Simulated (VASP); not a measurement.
# Zr: single point with r2SCAN

Crystal: Zr.

```
CELL_PARAMETERS angstrom
4.98982 0.00000 0.00000
-2.49491 4.32131 0.00000
0.00000 0.00000 3.12611
ATOMIC_POSITIONS crystal
Zr 0.66667 0.33333 0.50000
Zr 0.33333 0.66667 0.50000
Zr 0.00000 0.00000 0.00000
```

This isn't the form of Zr at room conditions, which is hcp.

- Program: VASP 6.6.1
- Task: single point
- Functional: r2SCAN
- Potentials or basis: VASP PAW PBE potentials, release 64 (Zr_sv)
- Cutoff: 550 eV
- k mesh: 6 × 6 × 6
- Occupations: fermi-dirac, width 0.02 eV
- Spin: no spin polarisation

| Property | Result |
| --- | --- |
| Pressure | 2.9 GPa |
| Band gap on the k mesh | zero (bands 18 and 19 overlap by 0.34 eV) |

Stress tensor (GPa, compression positive):
```
2.54 0.00 0.00
0.00 2.54 0.00
0.00 0.00 3.77
```

Levels at points of the mesh, in eV from the Fermi level:
| k point | band 15 | band 16 | band 17 | band 18 | band 19 | band 20 | band 21 | band 22 |
| --- | --- | --- | --- | --- | --- | --- | --- | --- |
| (0.00, 0.00, 0.00) | -0.61 | -0.61 | -0.52 | -0.52 | -0.06 | 1.06 | 1.86 | 1.86 |
| (0.50, 0.00, 0.00) | -3.09 | -0.66 | -0.55 | -0.46 | 0.03 | 0.86 | 1.23 | 1.61 |
| (0.00, 0.00, 0.50) | -2.27 | -2.10 | -2.10 | -1.54 | 1.30 | 1.30 | 1.90 | 1.90 |
| (0.50, 0.00, 0.50) | -2.13 | -1.64 | -0.90 | -0.60 | 0.40 | 1.05 | 1.27 | 1.63 |

It took 3 min on 1 thread of Intel Xeon 8481C (shared host), peak memory 0.21 GiB.

Caveat: the PAW data sets were made with another functional, which shifts forces and pressure a little.
